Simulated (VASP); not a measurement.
Crystal: La3Y2F.

```xyz
6
Lattice="6.4090 0.0000 0.0000 -3.2045 5.5504 0.0000 0.0000 0.0000 6.0920" Properties=species:S:1:pos:R:3 pbc="T T T"
La   -1.6023    2.7752    0.0000
La    1.6023    2.7752    0.0000
La    3.2045    0.0000    0.0000
Y     3.2045    1.8501    3.0460
Y     0.0000    3.7002    3.0460
F     0.0000    0.0000    3.0460
```

The cell was generated, and may not be a known phase.

* Program: VASP 6.6.1
* Task: relaxation of cell and atoms
* Functional: PBE
* Potentials or basis: VASP PAW PBE potentials, release 64 (La, Y_sv, F)
* Cutoff: 600 eV
* k mesh: 6 × 6 × 6
* Occupations: gaussian, width 0.1 eV
* Spin: no spin polarisation

At the start: pressure 0.6 GPa; volume 36.12 Å³/atom.

Q: How do energy, volume and symmetry change on relaxing?

A: Over 6 steps the energy falls by 4.0 meV/atom and the volume is 37.41 Å³/atom (+3.6 %); space group P6/mmm (No. 191, to 0.1 Å) before and after.

The path:
```csv
step,energy change (eV),largest force (eV/Å),pressure (GPa),volume (Å³)
1,0.0000,0.0000,0.61,216.71
2,-0.0159,0.0000,0.22,221.01
3,-0.0207,0.0000,-0.17,225.86
4,-0.0208,0.0000,-0.13,225.29
5,-0.0234,0.0000,-0.05,224.84
6,-0.0242,0.0000,0.00,224.49
```

Final structure:
```xyz
6
Lattice="6.5486 0.0000 0.0000 -3.2743 5.6712 0.0000 0.0000 0.0000 6.0446" Properties=species:S:1:pos:R:3 pbc="T T T"
La   -1.6371    2.8356    0.0000
La    1.6371    2.8356    0.0000
La    3.2743    0.0000    0.0000
Y     3.2743    1.8904    3.0223
Y     0.0000    3.7808    3.0223
F     0.0000    0.0000    3.0223
```

The PBE cell relaxation behind this (6 atoms in its input) took 62 min of wall time on one MPI rank of Intel Xeon Platinum 8259CL (Skylake/Cascade Lake). The command was `mpirun -np 1 vasp_std > vasp.out`. The host was shared, so the time is rough.
